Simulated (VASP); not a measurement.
# LiH: single point with r2SCAN

The system is LiH.

```xyz
2
Lattice="2.5017 0.0000 0.0000 0.0000 2.5017 0.0000 0.0000 0.0000 2.5017" Properties=species:S:1:pos:R:3 pbc="T T T"
Li    0.0000    0.0000    0.0000
H     1.2508    1.2508    1.2508
```

- Program: VASP 6.6.1
- Task: single point
- Functional: r2SCAN
- Potentials or basis: VASP PAW PBE potentials, release 64 (Li_sv, H)
- Cutoff: 830 eV
- k mesh: 2 × 2 × 2
- Occupations: gaussian, width 0.01 eV
- Spin: no spin polarisation

```json
{
  "Pressure": "13.5 GPa",
  "Band gap on the k mesh": "0.91 eV (least direct gap 4.45 eV)"
}
```

Levels at points of the mesh, in eV from the valence-band top:
| k point | band 1 | band 2 | band 3 | band 4 | band 5 | band 6 |
| --- | --- | --- | --- | --- | --- | --- |
| (0.00, 0.00, 0.00) | -51.02 | -9.22 | 12.35 | 12.35 | 12.35 | 13.88 |
| (0.50, 0.00, 0.00) | -50.97 | -6.98 | 0.91 | 12.37 | 17.17 | 17.17 |
| (0.50, 0.50, 0.00) | -50.93 | -2.89 | 1.56 | 1.56 | 9.79 | 20.80 |
| (0.50, 0.50, 0.50) | -50.89 | 0.00 | 6.76 | 6.76 | 6.76 | 8.84 |

It took 16 s on 1 thread of Intel Xeon 8259CL, on a shared host, peak memory 0.13 GiB.

Caveat: the k points lie up to 1.26 Å⁻¹ apart, too coarse for converged energies, forces and pressures; the structure was generated, so it needn't be the stable form of LiH; the PAW data sets were made with another functional, which shifts forces and pressure a little. A k mesh can miss the band edges.
